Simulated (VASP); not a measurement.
**Ni2C: relaxation of cell and atoms with PBE**

Crystal: Ni2C.

```
CELL_PARAMETERS angstrom
4.46808 0.00000 0.00000
0.00000 4.46808 0.00000
0.00000 0.00000 2.87789
ATOMIC_POSITIONS crystal
Ni 0.30600 0.30600 0.00000
Ni 0.19400 0.80600 0.50000
Ni 0.69400 0.69400 0.00000
Ni 0.80600 0.19400 0.50000
C 0.00000 0.00000 0.00000
C 0.50000 0.50000 0.50000
```

```json
{
 "Program": "VASP 6.6.1",
 "Task": "relaxation of cell and atoms",
 "Functional": "PBE",
 "Potentials or basis": "VASP PAW PBE potentials, release 64 (Ni, C)",
 "Cutoff": "600 eV",
 "k mesh": "8 × 8 × 14",
 "Occupations": "gaussian, width 0.1 eV",
 "Spin": "no spin polarisation",
 "Dipole correction": "no",
 "Further INCAR settings": "ALGO = Normal; EDIFF = 1e-06; IBRION = 2; EDIFFG = -0.01; NSW = 100; ISIF = 3"
}
```

| Quantity | Value |
| --- | --- |
| Relaxed volume | 9.71 Å³/atom |
| Relaxed cell | a = 4.472 Å, b = 4.472 Å, c = 2.914 Å, α = 90.00°, β = 90.00°, γ = 90.00° |
| Space group after relaxing (to 0.1 Å) | P4_2/mnm (No. 136) |
| Energy gained by relaxing | 3.4 meV/atom |
| Ionic steps | 8 |
| Pressure after relaxing | 0.0 GPa |
| Largest force after relaxing | 0.008 eV/Å |
| Band gap on the k mesh | zero (bands 24 and 25 overlap by 0.31 eV) |

Forces on the atoms (eV/Å):
```
Ni   0.006  0.006  0.000
Ni  -0.006  0.006  0.000
Ni  -0.006 -0.006  0.000
Ni   0.006 -0.006  0.000
C    0.000  0.000  0.000
C    0.000  0.000  0.000
```

Stress tensor (GPa, compression positive):
```
0.00 0.00 0.00
0.00 0.00 0.00
0.00 0.00 0.07
```

The path:
```csv
step,energy change (eV),largest force (eV/Å),pressure (GPa),volume (Å³)
1,0.0000,0.2604,4.14,57.45
2,-0.0014,0.0673,-4.72,59.53
3,-0.0178,0.0812,-0.53,58.49
4,-0.0201,0.0252,-0.10,58.34
5,-0.0204,0.0006,0.06,58.27
6,-0.0204,0.0073,0.05,58.25
7,-0.0204,0.0098,0.07,58.24
8,-0.0204,0.0079,0.02,58.27
```

Final structure:
```
CELL_PARAMETERS angstrom
4.47182 0.00000 0.00000
0.00000 4.47182 0.00000
0.00000 0.00000 2.91407
ATOMIC_POSITIONS crystal
Ni 0.30401 0.30401 0.00000
Ni 0.19599 0.80401 0.50000
Ni 0.69599 0.69599 0.00000
Ni 0.80401 0.19599 0.50000
C 0.00000 0.00000 0.00000
C 0.50000 0.50000 0.50000
```

Levels at points of the mesh, in eV from the Fermi level:
```
           k point  band 20  band 21  band 22  band 23  band 24  band 25  band 26  band 27  band 28
(0.00, 0.00, 0.00)    -1.58    -1.58    -1.25     0.08     0.08     0.21     0.46     0.84     0.84
(0.50, 0.00, 0.00)    -2.03    -1.58    -1.58    -1.06    -1.06     0.59     0.59     2.43     2.43
(0.50, 0.50, 0.00)    -1.98    -1.87    -1.87    -1.76    -1.76     2.24     2.24     2.68     2.68
(0.00, 0.00, 0.50)    -1.76    -1.51    -1.51    -0.33    -0.33     0.38     0.38     0.52     0.52
(0.50, 0.00, 0.50)    -1.65    -1.56    -1.56    -1.04    -1.04     0.45     0.45     1.03     1.03
(0.50, 0.50, 0.50)    -1.86    -1.76    -1.76    -1.22    -1.22     0.16     0.16     0.81     0.81
```

Wall time 24 min on 1 thread of Oxide Virtual Turin-like Processor, on a shared host, peak memory 0.29 GiB.

Spin polarisation is off, so any magnetic state and its effect on volume and gap are missing.
